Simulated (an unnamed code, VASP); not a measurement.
## TiO: VASP beside the unnamed code

```xyz
4
Lattice="2.8515 -0.0187 0.0253 -1.4419 2.5007 -0.0140 0.0494 -0.0031 5.6367" Properties=species:S:1:pos:R:3 pbc="T T T"
Ti    0.0807    1.6698    1.4477
Ti    1.5107    0.8216    4.0807
O    -0.0420    0.1701   -0.0483
O     0.1548    0.0583    2.8007
```

Change from the starting cell: kmesh displaced: [8, 8, 4] Gamma-centred.

Alike in both runs: task single point; functional r2SCAN; k mesh 8 × 8 × 4; occupations gaussian, width 0.1 eV; no spin polarisation.

|  | VASP | unnamed code |
| --- | --- | --- |
| version | VASP 6.6.1 | unnamed code |
| potentials or method | VASP PAW PBE potentials, release 64 (Ti_sv, O), cutoff 520 eV | scalar-relativistic, plane waves, PAW |
| valence electrons in the cell | 36 | 36 |

|  | VASP | unnamed code | unnamed code less VASP |
| --- | --- | --- | --- |
| pressure (GPa) | -4.0 | -5.6 | -1.59 |
| traceless stress, the component that is largest in VASP (GPa) | 2.03 | 2.15 | +0.122 |
| rms of the force components (eV/Å) | 1.187 | 1.168 | -0.0188 |

VASP's potentials were made for PBE, not for r2SCAN. Atom by atom the forces differ by 0.019 eV/Å (rms over components).

How long it took:

- unnamed code: 30 s of wall time on 1 thread of an Arm Neoverse V2, started by `dft run input.yaml --threads 1 --pin off --max-ram 2560MiB --backend cpu --events-out ev --progress --plain --runs-dir out`.

Each time is that of a single run on a host shared with other jobs, which can slow it. A run may also have computed things that aren't shown. The unnamed code was a development build. These times show the scale of the cost.
